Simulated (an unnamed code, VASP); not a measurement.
**MnGa7As8 in VASP and in the unnamed code**

INCAR

```
PREC     = Accurate       # precision mode
ENCUT    = 520            # plane-wave cutoff, eV
EDIFF    = 1E-6           # SCF threshold, eV
ISMEAR   = 0              # smearing method
SIGMA    = 0.05           # smearing width, eV
LREAL    = Auto         
LASPH    = True           # aspherical terms in the spheres
NELM     = 150            # most SCF steps
ALGO     = Normal         # electronic algorithm
ISIF     = 2              # what is computed and relaxed
LWAVE    = False          # write WAVECAR
LCHARG   = False          # write CHGCAR
LMAXMIX  = 4              # l up to which the mixer works
LDAU     = True           # DFT+U
LDAUTYPE = 2            
LDAUL    = 2 -1 -1        # shell
LDAUU    = 3.5 0 0        # U, eV
LDAUJ    = 0 0 0        
LDAUPRINT= 1            
GGA      = PS             # functional
NBANDS   = 86             # bands
```

The input KPOINTS:

```
regular mesh
0
Gamma
  3 3 3
```

Contents of POSCAR:

```
MnGa7As8
1.0
    0.0000000000      5.6537000000      5.6537000000
    5.6537000000      0.0000000000      5.6537000000
    5.6537000000      5.6537000000      0.0000000000
Mn Ga As
1 7 8
Direct
    0.0011316047      0.9990527789      0.0005440096
    0.0022718138      0.0003515091      0.4991792207
    0.0021890981      0.4980804208      0.0018736006
    0.0022553728      0.4977340447      0.4995493750
    0.4998624131      0.0002453113      0.0019488649
    0.4998481629      0.0004205870      0.4994197135
    0.4999041953      0.4978995175      0.0018800602
    0.5009700787      0.4991215326      0.5008096723
    0.1270404265      0.1252270462      0.1263686581
    0.1270412532      0.1249443966      0.6226560557
    0.1270744772      0.6211691605      0.1266919102
    0.1256319205      0.6242406022      0.6257636856
    0.6232404853      0.1250693279      0.1265883071
    0.6261971214      0.1237550053      0.6258076469
    0.6261275055      0.6242007247      0.1254483119
    0.6261782478      0.6242791823      0.6258056795
```

Input for the unnamed code:

```yaml
crystal:
  lattice:
    - [0.0, 5.6537, 5.6537]
    - [5.6537, 0.0, 5.6537]
    - [5.6537, 5.6537, 0.0]
  atoms:
    - { symbol: Mn, position: [0.0011316093, 0.9990527859, 0.0005439891] }
    - { symbol: Ga, position: [0.0022718026, 0.0003515231, 0.4991792199] }
    - { symbol: Ga, position: [0.0021891102, 0.4980804254, 0.0018735802] }
    - { symbol: Ga, position: [0.0022553669, 0.4977340635, 0.4995493564] }
    - { symbol: Ga, position: [0.4998624063, 0.0002453095, 0.0019488976] }
    - { symbol: Ga, position: [0.4998481601, 0.0004205711, 0.4994197292] }
    - { symbol: Ga, position: [0.499904201, 0.497899517, 0.0018800658] }
    - { symbol: Ga, position: [0.5009700815, 0.4991215054, 0.5008096797] }
    - { symbol: As, position: [0.1270404193, 0.12522705, 0.1263686554] }
    - { symbol: As, position: [0.12704125, 0.1249444157, 0.6226560411] }
    - { symbol: As, position: [0.1270744833, 0.6211691689, 0.126691893] }
    - { symbol: As, position: [0.1256319209, 0.6242406123, 0.6257636686] }
    - { symbol: As, position: [0.6232404925, 0.1250693271, 0.1265883206] }
    - { symbol: As, position: [0.6261971143, 0.1237549843, 0.6258076739] }
    - { symbol: As, position: [0.6261275153, 0.6242007193, 0.1254483168] }
    - { symbol: As, position: [0.6261782433, 0.624279169, 0.6258056844] }
basis:
  ecutwfc: 420
  ecutrho_ratio: 4
kpoints:
  mp_grid: { grid: [3, 3, 3] }
hamiltonian:
  xc: pbesol
  hubbard: { sites: [{ site: 0, l: d, u_eff: 3.5 }] }
scf:
  occupations: { method: gaussian, width: 0.05 }
  lower_state_search: "off"
  max_iter: 150
output:
  forces: true
  stress: true
  eigenvalues: true
  populations: true
  hubbard: { sites: [{ site: 0, l: d }] }
```

Alike in both runs: task single point; functional PBEsol; k mesh 3 × 3 × 3; occupations gaussian, width 0.05 eV; no spin polarisation; Hubbard terms Mn d U = 3.5 eV.

```csv
,VASP,unnamed code
version,VASP 6.6.1,unnamed code
potentials or method,"VASP PAW PBE potentials, release 64 (Mn_pv, Ga_d, As)","scalar-relativistic, plane waves, PAW"
plane-wave cutoff (eV),520,420
valence electrons in the cell,144,226
```

VASP gave:

- gap on the k mesh at the Fermi level (eV): 0.77
- least direct gap on the mesh (eV): 0.92
- pressure (GPa): -0.8
- rms of the force components (eV/Å): 0.315

**Question.** Which values does the unnamed code return?

**Answer.** gap on the k mesh at the Fermi level (eV): 0.76; least direct gap on the mesh (eV): 0.91; pressure (GPa): -1.0; rms of the force components (eV/Å): 0.322.

VASP's potentials were made for PBE, not for PBEsol. The programs project onto different local orbitals, so the same U acts differently, and such runs can settle in different states. Atom by atom the forces differ by 0.008 eV/Å (rms over components). VASP's potentials hold 144 valence electrons a cell and the unnamed code's 226, so a difference there can come from the potentials and not from the codes.

Run times:

- unnamed code: 27 s of wall time on 4 threads of an Intel Xeon 6975P-C (Granite Rapids), started by `dft run input.yaml --threads 4 --pin off --max-ram 8192MiB --backend cpu --events-out ev --progress --plain --runs-dir out`.

Each run was timed once on a host shared with other jobs, which can slow it. A time includes anything else that the run computed. The unnamed code was a development build. These times show the scale of the cost.
